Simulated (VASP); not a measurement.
# MgS (Fm-3m) in VASP: G0W0 quasiparticle levels with LDA

Aim: the G0W0 quasiparticle levels of MgS with LDA.

Program: VASP 6.6.1. These are calculated values, not measurements. Logs are shortened: lines on timing, memory, paths and dates and some standing lists are left out, and cuts for length are marked.

## 1. The cell of the first run

The structure is cubic, space group Fm-3m (No. 225). The conventional cell has a = 5.203 Å, b = 5.203 Å, c = 5.203 Å, α = 90.00°, β = 90.00°, γ = 90.00°. Mg (site symmetry m-3m) has 6 S at 2.60 Å within 3.4 Å. Within 3.4 Å of S (site symmetry m-3m) lie 6 Mg at 2.60 Å.

## 2. G0W0 quasiparticle levels, LDA

POSCAR

```
MgS
1.0
    0.0000000000      2.6015177400      2.6015177400
    2.6015177400      0.0000000000      2.6015177400
    2.6015177400      2.6015177400      0.0000000000
Mg S
1 1
Direct
    0.0000000000      0.0000000000      0.0000000000
    0.5000000000      0.5000000000      0.5000000000
```

INCAR.step1

```
SYSTEM = MgS
PREC = Accurate ; ENCUT = 500
EDIFF = 1E-8 ; ISMEAR = 0
SIGMA = 0.01 ; LREAL = .False.
LASPH = .True. ; NELM = 60
ALGO = Normal ; LWAVE = .True.
LCHARG = .False.
```

INCAR.step2

```
SYSTEM = MgS
PREC = Accurate ; ENCUT = 500
EDIFF = 1E-8 ; ISMEAR = 0
SIGMA = 0.01 ; LREAL = .False.
LASPH = .True. ; NELM = 1
ALGO = Exact ; LWAVE = .True.
LCHARG = .False. ; NBANDS = 34
LOPTICS = .True. ; ISTART = 1
```

INCAR.step3

```
SYSTEM = MgS
PREC = Accurate ; ENCUT = 500
EDIFF = 1E-8 ; ISMEAR = 0
SIGMA = 0.01 ; LREAL = .False.
LASPH = .True. ; ALGO = EVGW0
LWAVE = .False. ; LCHARG = .False.
NELMGW = 1 ; NBANDS = 34
ENCUTGW = 100.0 ; NOMEGA = 48
PRECFOCK = Fast ; ISTART = 1
NBANDSGW = 12
```

KPOINTS

```
Automatic mesh
0
Gamma
  4 4 4
  0 0 0
```

Potentials or basis: VASP PAW LDA potentials, release 64 (Mg_GW, S_GW).

On the command line:

```console
cat potpaw_LDA.64/Mg_GW/POTCAR potpaw_LDA.64/S_GW/POTCAR > POTCAR
cp INCAR.step1 INCAR
mpirun -np 1 vasp_std > vasp.out
cp INCAR.step2 INCAR
mpirun -np 1 vasp_std > vasp.out
cp INCAR.step3 INCAR
mpirun -np 1 vasp_std > vasp.out
```

OUTCAR:

```text
SYSTEM = MgS
   PREC = Accurate
   ENCUT = 500
   EDIFF = 1E-8
   ISMEAR = 0
   LREAL = .False.
   LASPH = .True.
   NELMGW = 1
   ENCUTGW = 100.0
   PRECFOCK = Fast
   ISTART = 1

 ion  position               nearest neighbor table
   1  0.000  0.000  0.000-
   2  0.500  0.500  0.500-

  LATTYP: Found a face centered cubic cell.
 ALAT       =     5.2030354800

  Lattice vectors:

 A1 = (   0.0000000000,   2.6015177400,   2.6015177400)
 A2 = (   2.6015177400,   0.0000000000,   2.6015177400)
 A3 = (   2.6015177400,   2.6015177400,   0.0000000000)

Analysis of symmetry for initial positions (statically):
=====================================================================
 Subroutine PRICEL returns:
 Original cell was already a primitive cell.

 Routine SETGRP: Setting up the symmetry group for a
 face centered cubic supercell.

 Subroutine GETGRP returns: Found 48 space group operations
 (whereof 48 operations were pure point group operations)
 out of a pool of 48 trial point group operations.

The static configuration has the point symmetry O_h .

Analysis of symmetry for dynamics (positions and initial velocities):
=====================================================================
 Subroutine PRICEL returns:
 Original cell was already a primitive cell.

 Routine SETGRP: Setting up the symmetry group for a
 face centered cubic supercell.

 Subroutine GETGRP returns: Found 48 space group operations
 (whereof 48 operations were pure point group operations)
 out of a pool of 48 trial point group operations.

The dynamic configuration has the point symmetry O_h .

 Subroutine INISYM returns: Found 48 space group operations
 (whereof 48 operations are pure point group operations),
 and found     1 'primitive' translations

----------------------------------------------------------------------------------------

                                     Primitive cell

  volume of cell :      35.2136

[... 70 lines left out ...]
   NELM   =     60;   NELMIN=  2; NELMDL=  0     # of ELM steps
   EDIFF  = 0.1E-07   stopping-criterion for ELM
   LREAL  =      F    real-space projection
   EDIFFG = 0.1E-06   stopping-criterion for IOM
   NSW    =      0    number of steps for IOM
   IBRION =     -1    ionic relax: 0-MD 1-quasi-New 2-CG
   NFREE  =      0    steps in history (QN), initial steepest desc. (CG)
   ISIF   =      0    stress and relaxation
   ISYM   =      3    0-nonsym 1-usesym 2-fastsym
   POTIM  = 0.5000    time-step for ionic-motion
   TEBEG  =    0.0;   TEEND  =   0.0 temperature during run
   PSTRESS=    0.0 pullay stress
   NELECT =       8.0000    total number of electrons
   NUPDOWN=      -1.0000    fix difference up-down
   EMIN   =  10.00;   EMAX   =-10.00  energy-range for DOS
   EFERMI =   0.00;   METHOD = LEGACY
   ISMEAR =     0;   SIGMA  =   0.01  broadening in eV -4-tet -1-fermi 0-gaus
   EFERMI_NEDOS =   21; number of points for ismear=-14 and -15
   IALGO  =     38    algorithm
   IMIX   =      4    mixing-type and parameters
     AMIX     =   0.40;   BMIX     =  1.00
     AMIX_MAG =   1.60;   BMIX_MAG =  1.00
  volume/ion in A,a.u.               =      17.61       118.82
  Fermi-wavevector in a.u.,A,eV,Ry     =   0.998929  1.887702 13.576703  0.997860
  Thomas-Fermi vector in A             =   2.131185
   LORBIT       =      0    0 simple, 1 ext, 2 COOP (PROOUT), +10 PAW based schemes
   GGA     = CA    functional components
   LHFCALC =     T    Hartree Fock is set to
   PRECFOCK=fast      Normal, Fast or Accurate (Low or Medium for compatibility)
   ENCUT4O =  -1.0   cutoff for four orbital integrals eV
   NKREDX  =     1    reduce k-point grid by
   NKREDY  =     1    reduce k-point grid by
   NKREDZ  =     1    reduce k-point grid by
   AEXX    =    1.0000 exact exchange contribution
   HFSCREEN=    0.0000 screening length (either q_TF or 0.3 A-1)
   HFSCREENC=   0.0000 screening length for correlation (either q_TF or 0.3 A-1)
   ENCUTFOCK=  -1.0 apply spherical cutoff to Coloumb kernel
   IVDW    =     0    specifies the selected vdW correction
   LEPSILON=     F    determine dielectric tensor
   LRPA    =     F    only Hartree local field effects (RPA)
   LRPAFORCE           =     F    calculate RPA forces
   ENCUTGW             = 100.0    cutoff for response function in eV
   ENCUTGWSOFT         =  80.0    soft cutoff for Coulomb kernel in GW response function in eV
   ENCUTLF             =  -1.0    cutoff for local field effects
   NELMGW              =     1    number of iterations in solving QP/BSE equation
   NELMHF              =     1    number of iterations in the inner HF iteration
   NKREDLFX            =     1    NKREDLFY  =   1   NKREDLFZ  =   1
 non-spin polarized calculation
 Gauss-broadening in eV      SIGMA  =   0.01
  energy-cutoff  :      500.00
  volume of cell :       35.21
 maximum number of plane-waves:       896
 NGX is ok and might be reduce to    28
  NGX = 16; NGY = 16; NGZ = 16
   NGX = 13   NGY = 13   NGZ = 13
 maximum number of plane-waves:        84
 NGX is ok and might be reduce to    14

 QP shifts <psi_nk| G(iteration)W_0 |psi_nk>: iteration 1
 for sc-GW calculations column KS-energies equals QP-energies in previous step
 and V_xc(KS)=  KS-energies - (<T + V_ion + V_H > + <T+V_H+V_ion>^1  + <V_x>^1)

 k-point   1 :       0.0000    0.0000    0.0000
  band No.  KS-energies  QP-energies   sigma(KS)   V_xc(KS)     V^pw_x(r,r')   Z            occupation Imag(sigma)

      1      -9.0386      -9.4640     -13.2326     -12.6257     -20.7720       0.7009       2.0000       1.5310
      2       3.6077       3.2506     -13.8523     -13.3884     -16.2149       0.7696       2.0000       0.0821
      3       3.6077       3.2506     -13.8523     -13.3884     -16.2149       0.7696       2.0000       0.0821
      4       3.6077       3.2506     -13.8523     -13.3884     -16.2149       0.7696       2.0000       0.0821
      5       7.0839       8.1808      -9.0470     -10.4347      -5.4470       0.7904       0.0000      -0.0818
      6      11.3796      12.5011      -8.2082      -9.6346      -4.2070       0.7863       0.0000      -0.1108
      7      11.3796      12.5011      -8.2082      -9.6346      -4.2070       0.7863       0.0000      -0.1108
      8      11.3796      12.5011      -8.2082      -9.6346      -4.2070       0.7863       0.0000      -0.1108
      9      13.7551      15.1286      -8.9199     -10.7115      -4.5503       0.7667       0.0000      -0.1763
     10      13.7551      15.1286      -8.9199     -10.7115      -4.5503       0.7667       0.0000      -0.1763
     11      15.9470      16.4567      -6.9918      -7.6635      -1.8286       0.7589       0.0000      -0.3537
     12      16.4427      17.5697      -7.4901      -8.9935      -2.0810       0.7496       0.0000      -0.4770
[... 100 lines left out ...]
      1      -7.2697      -7.4972     -14.1223     -13.7957     -21.3763       0.6967       2.0000       1.1308
      2       0.3153      -0.2921     -12.2080     -11.3903     -15.2560       0.7428       2.0000       0.1360
      3       0.3153      -0.2921     -12.2080     -11.3903     -15.2560       0.7428       2.0000       0.1360
      4       1.1783       0.7153     -12.2113     -11.5985     -14.8684       0.7556       2.0000       0.1089
      5       8.6537       9.8715      -9.2017     -10.7586      -5.6888       0.7822       0.0000      -0.0911
      6      11.4014      12.4797      -8.9625     -10.3558      -4.8680       0.7740       0.0000      -0.1256
      7      11.4014      12.4797      -8.9625     -10.3558      -4.8680       0.7740       0.0000      -0.1256
      8      11.4193      12.6145      -8.1859      -9.7408      -3.8684       0.7687       0.0000      -0.1439
      9      17.6214      18.7970      -8.7177     -10.2931      -3.1128       0.7462       0.0000      -0.5539
     10      17.6214      18.7970      -8.7177     -10.2931      -3.1128       0.7462       0.0000      -0.5539
     11      19.0129      20.3770      -9.1635     -10.9580      -3.7065       0.7601       0.0000      -0.6163
     12      19.2635      20.8224     -10.1452     -12.2147      -4.7238       0.7533       0.0000      -0.5460
```

OUTCAR.step1:

```text
SYSTEM = MgS
   PREC = Accurate
   ENCUT = 500
   EDIFF = 1E-8
   ISMEAR = 0
   LREAL = .False.
   LASPH = .True.
[... 289 lines left out ...]
      0.00000      0.00000      0.00000         0.000000      0.000000      0.000000
      2.60152      2.60152      2.60152        -0.000000     -0.000000     -0.000000
 -----------------------------------------------------------------------------------
    total drift:                                0.000000      0.000000      0.000000

  FREE ENERGIE OF THE ION-ELECTRON SYSTEM (eV)
  ---------------------------------------------------
  free  energy   TOTEN  =        -9.4483004082 eV

  energy  without entropy=       -9.4483004082  energy(sigma->0) =       -9.44830041
```

It took 64 s on 1 thread of Intel Xeon 8259CL, shared host; peak memory 0.3 GiB.

What came out:

| Property | Result |
| --- | --- |
| Quasiparticle gap | 3.99 eV |
| Least direct quasiparticle gap | 4.93 eV |
| Band gap of the starting levels on the mesh | 2.52 eV |
| Least direct gap of the starting levels on the mesh | 3.48 eV |

Caveat: the k points lie up to 0.52 Å⁻¹ apart; bands, screening cutoff and mesh are small and nothing is extrapolated, so the quasiparticle values aren't converged.
